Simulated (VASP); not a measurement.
Input of a VASP 6.6.1 run:

The input INCAR:

```
SYSTEM = SiB17N18
ALGO = Normal ; EDIFF = 1E-6
ENCUT = 520 ; GGA = PE
ISIF = 2 ; ISMEAR = -1
LASPH = .TRUE. ; LCHARG = .TRUE.
LELF = .TRUE. ; LREAL = Auto
LVHAR = .TRUE. ; LWAVE = .FALSE.
NBANDS = 96 ; NELECT = 144.0
NELM = 80 ; PREC = Accurate
SIGMA = 0.01
```

KPOINTS

```
k-points
0
G
  4 4 4
  0 0 0
```

POSCAR

```
SiB17N18
1.0
    7.6200000000      0.0000000000      0.0000000000
   -3.8100000000      6.5991135768      0.0000000000
    0.0000000000      0.0000000000      6.5980000000
Si B N
1 17 18
Direct
    0.1111111111      0.2222222222      0.2500000000
    0.1100238351      0.5624619971      0.2500000000
    0.1100238351      0.8808951714      0.2500000000
    0.4524381619      0.2233094982      0.2500000000
    0.4524381619      0.5624619971      0.2500000000
    0.4444444444      0.8888888889      0.2500000000
    0.7708713363      0.2233094982      0.2500000000
    0.7777777778      0.5555555556      0.2500000000
    0.7708713363      0.8808951714      0.2500000000
    0.2229312676      0.1104020657      0.7500000000
    0.2229312676      0.4458625353      0.7500000000
    0.2224638396      0.7778985865      0.7500000000
    0.5554347469      0.1108694938      0.7500000000
    0.5558187699      0.4445760516      0.7500000000
    0.5554347469      0.7778985865      0.7500000000
    0.8874707981      0.1104020657      0.7500000000
    0.8887572817      0.4445760516      0.7500000000
    0.8887572817      0.7775145635      0.7500000000
    0.1111111111      0.2222222222      0.7500000000
    0.1111484219      0.5556188055      0.7500000000
    0.1111484219      0.8888629497      0.7500000000
    0.4444703836      0.2221849114      0.7500000000
    0.4444703836      0.5556188055      0.7500000000
    0.4444444444      0.8888888889      0.7500000000
    0.7777145278      0.2221849114      0.7500000000
    0.7777777778      0.5555555556      0.7500000000
    0.7777145278      0.8888629497      0.7500000000
    0.2336179260      0.0997154073      0.2500000000
    0.2336179260      0.4672358520      0.2500000000
    0.2229101535      0.7781217434      0.2500000000
    0.5552115899      0.1104231798      0.2500000000
    0.5560684065      0.4447008699      0.2500000000
    0.5552115899      0.7781217434      0.2500000000
    0.8660974813      0.0997154073      0.2500000000
    0.8886324634      0.4447008699      0.2500000000
    0.8886324634      0.7772649269      0.2500000000
```

Potentials or basis: VASP PAW PBE potentials, release 64 (Si, B, N).

Command:

```bash
$ cat potpaw_PBE.64/Si/POTCAR potpaw_PBE.64/B/POTCAR potpaw_PBE.64/N/POTCAR > POTCAR
$ mpirun -np 1 vasp_std > vasp.out
```

(1) What does it give for the largest force?

## Answers

(1) 0.009 eV/Å.

Caveat: the cell carries a net charge on a neutralising background, which shifts energy and pressure.

The PBE single point behind this (36 atoms in its input) took 30 min (wall time) on one MPI rank of AMD EPYC 7R43 (Zen 3). The host was shared with other jobs.
